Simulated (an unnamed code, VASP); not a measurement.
# SiGe in VASP and in the unnamed code

```xyz
4
Lattice="4.1813 0.0000 0.0000 -2.0906 3.6211 0.0000 0.0000 0.0000 5.5207" Properties=species:S:1:pos:R:3 pbc="T T T"
Ge    0.0000    2.4141    1.3802
Ge    2.0906    1.2070    4.1405
Si    2.0906    1.2070    1.3802
Si    0.0000    2.4141    4.1405
```

Alike in both runs: task single point; functional LDA; k mesh 6 × 6 × 4; occupations fermi-dirac, width 0.02 eV; no spin polarisation.

|  | VASP | unnamed code |
| --- | --- | --- |
| version | VASP 6.6.1 | unnamed code |
| potentials or method | VASP PAW LDA potentials, release 64 (Ge_d, Si) | plane waves |
| plane-wave cutoff (eV) | 500 | 420 |
| valence electrons in the cell | 36 | 36 |

|  | VASP | unnamed code | unnamed code less VASP |
| --- | --- | --- | --- |
| pressure (GPa) | -2.2 | -2.3 | -0.03 |
| traceless stress, the component that is largest in VASP (GPa) | -0.60 | -0.60 | +0.003 |

LDA's correlation is that of Perdew and Zunger in VASP and of Perdew and Wang (1992) in the unnamed code.

Cost of the runs:

- unnamed code: 1.6 s of wall time on 4 threads of an Arm Neoverse N1, started by `dft run input.yaml --threads 4 --pin off --max-ram 3686MiB --backend cpu --events-out ev --progress --plain --runs-dir out`.

Each run was timed once on a shared host, so it is rough. A run may also have computed things that aren't shown. The unnamed code was a development build. These times show the scale of the cost.
